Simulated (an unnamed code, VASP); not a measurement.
**One calculation of La2O3, two programs**

File INCAR:

```
PREC = Accurate
ENCUT = 520
EDIFF = 1E-6
ISMEAR = 0
SIGMA = 0.01
LREAL = Auto
LASPH = True
NELM = 100
ALGO = Normal
ISIF = 2
LWAVE = False
LCHARG = False
GGA = PE
NBANDS = 186
```

The input KPOINTS:

```
regular mesh
0
Gamma
  1 1 1
```

POSCAR

```
La2O3
1.0
    7.8811453734     -0.0000000579      0.0000000000
   -3.9405726366      6.8252721332      0.0000000000
    0.0000000000      0.0000000000     12.3757188360
La O
16 24
Direct
    0.3333333334      0.1666666666      0.3763146076
    0.1666666666      0.3333333334      0.1236853924
    0.3333333334      0.1666666666      0.8763146076
    0.1666666666      0.3333333334      0.6236853924
    0.3333333334      0.6666666666      0.3763146076
    0.1666666666      0.8333333333      0.1236853924
    0.3333333334      0.6666666666      0.8763146076
    0.1666666666      0.8333333333      0.6236853924
    0.8333333333      0.1666666666      0.3763146076
    0.6666666666      0.3333333334      0.1236853924
    0.8333333333      0.1666666666      0.8763146076
    0.6666666666      0.3333333334      0.6236853924
    0.8333333333      0.6666666666      0.3763146076
    0.6666666666      0.8333333333      0.1236853924
    0.8333333333      0.6666666666      0.8763146076
    0.6666666666      0.8333333333      0.6236853924
    0.3333333334      0.1666666666      0.1773438614
    0.1666666666      0.3333333334      0.3226561386
    0.0000000000      0.0000000000      0.0000000000
    0.3333333334      0.1666666666      0.6773438614
    0.1666666666      0.3333333334      0.8226561386
    0.0000000000      0.0000000000      0.5000000000
    0.3333333334      0.6666666666      0.1773438614
    0.1666666666      0.8333333333      0.3226561386
    0.0000000000      0.5000000000      0.0000000000
    0.3333333334      0.6666666666      0.6773438614
    0.1666666666      0.8333333333      0.8226561386
    0.0000000000      0.5000000000      0.5000000000
    0.8333333333      0.1666666666      0.1773438614
    0.6666666666      0.3333333334      0.3226561386
    0.5000000000      0.0000000000      0.0000000000
    0.8333333333      0.1666666666      0.6773438614
    0.6666666666      0.3333333334      0.8226561386
    0.5000000000      0.0000000000      0.5000000000
    0.8333333333      0.6666666666      0.1773438614
    0.6666666666      0.8333333333      0.3226561386
    0.5000000000      0.5000000000      0.0000000000
    0.8333333333      0.6666666666      0.6773438614
    0.6666666666      0.8333333333      0.8226561386
    0.5000000000      0.5000000000      0.5000000000
```

Input for the unnamed code:

```yaml
crystal:
  lattice:
    - [7.8811453734, -5.79e-08, 0.0]
    - [-3.9405726366, 6.8252721332, 0.0]
    - [0.0, 0.0, 12.375718836]
  atoms:
    - { symbol: La, position: [0.3333333334, 0.1666666666, 0.3763146076] }
    - { symbol: La, position: [0.1666666666, 0.3333333334, 0.1236853924] }
    - { symbol: O, position: [0.3333333334, 0.1666666666, 0.1773438614] }
    - { symbol: O, position: [0.1666666666, 0.3333333334, 0.3226561386] }
    - { symbol: O, position: [0.0, 0.0, 0.0] }
    - { symbol: La, position: [0.3333333334, 0.1666666666, 0.8763146076] }
    - { symbol: La, position: [0.1666666666, 0.3333333334, 0.6236853924] }
    - { symbol: O, position: [0.3333333334, 0.1666666666, 0.6773438614] }
    - { symbol: O, position: [0.1666666666, 0.3333333334, 0.8226561386] }
    - { symbol: O, position: [0.0, 0.0, 0.5] }
    - { symbol: La, position: [0.3333333334, 0.6666666666, 0.3763146076] }
    - { symbol: La, position: [0.1666666666, 0.8333333333, 0.1236853924] }
    - { symbol: O, position: [0.3333333334, 0.6666666666, 0.1773438614] }
    - { symbol: O, position: [0.1666666666, 0.8333333333, 0.3226561386] }
    - { symbol: O, position: [0.0, 0.5, 0.0] }
    - { symbol: La, position: [0.3333333334, 0.6666666666, 0.8763146076] }
    - { symbol: La, position: [0.1666666666, 0.8333333333, 0.6236853924] }
    - { symbol: O, position: [0.3333333334, 0.6666666666, 0.6773438614] }
    - { symbol: O, position: [0.1666666666, 0.8333333333, 0.8226561386] }
    - { symbol: O, position: [0.0, 0.5, 0.5] }
    - { symbol: La, position: [0.8333333333, 0.1666666666, 0.3763146076] }
    - { symbol: La, position: [0.6666666666, 0.3333333334, 0.1236853924] }
    - { symbol: O, position: [0.8333333333, 0.1666666666, 0.1773438614] }
    - { symbol: O, position: [0.6666666666, 0.3333333334, 0.3226561386] }
    - { symbol: O, position: [0.5, 0.0, 0.0] }
    - { symbol: La, position: [0.8333333333, 0.1666666666, 0.8763146076] }
    - { symbol: La, position: [0.6666666666, 0.3333333334, 0.6236853924] }
    - { symbol: O, position: [0.8333333333, 0.1666666666, 0.6773438614] }
    - { symbol: O, position: [0.6666666666, 0.3333333334, 0.8226561386] }
    - { symbol: O, position: [0.5, 0.0, 0.5] }
    - { symbol: La, position: [0.8333333333, 0.6666666666, 0.3763146076] }
    - { symbol: La, position: [0.6666666666, 0.8333333333, 0.1236853924] }
    - { symbol: O, position: [0.8333333333, 0.6666666666, 0.1773438614] }
    - { symbol: O, position: [0.6666666666, 0.8333333333, 0.3226561386] }
    - { symbol: O, position: [0.5, 0.5, 0.0] }
    - { symbol: La, position: [0.8333333333, 0.6666666666, 0.8763146076] }
    - { symbol: La, position: [0.6666666666, 0.8333333333, 0.6236853924] }
    - { symbol: O, position: [0.8333333333, 0.6666666666, 0.6773438614] }
    - { symbol: O, position: [0.6666666666, 0.8333333333, 0.8226561386] }
    - { symbol: O, position: [0.5, 0.5, 0.5] }
basis:
  ecutwfc: 420
  xc_grid: 2
hamiltonian:
  xc: pbe
  pseudopotentials: { kind: paw, paw: { folder: soft_1 } }
kpoints:
  mp_grid: { grid: [1, 1, 1] }
scf:
  occupations: { method: fixed }
  max_iter: 120
output:
  forces: true
```

Alike in both runs: task single point; functional PBE; k mesh 1 × 1 × 1; no spin polarisation.

|  | VASP | unnamed code |
| --- | --- | --- |
| version | VASP 6.6.1 | unnamed code |
| potentials or method | VASP PAW PBE potentials, release 64 (La, O) | plane-wave PAW DFT |
| plane-wave cutoff (eV) | 520 | 420 |
| occupations | gaussian, width 0.01 eV | fixed |
| valence electrons in the cell | 320 | 320 |

```tsv
	VASP	unnamed code	unnamed code less VASP
rms of the force components (eV/Å)	0.056	0.058	+0.0020
```

The k mesh is coarse, so the values compare programs but aren't converged. Spin-orbit coupling is off throughout.

Run times:

|  | unnamed code | VASP |
| --- | --- | --- |
| wall time | 2.1 s | not given |
| run on | 8 threads | 1 core |
| processor | Intel Xeon Platinum 8259CL (Skylake/Cascade Lake) | Intel Xeon Platinum 8259CL (Skylake/Cascade Lake) |
| launch command | `dft run input.yaml --threads 8 --pin off --max-ram 18841MiB --backend cpu --events-out ev --progress --plain --runs-dir out` | `mpirun -np 1 vasp_gam > vasp.out` |

Each time is that of a single run on a host shared with other jobs, which can slow it. A time includes anything else that the run computed. The unnamed code was a development build.
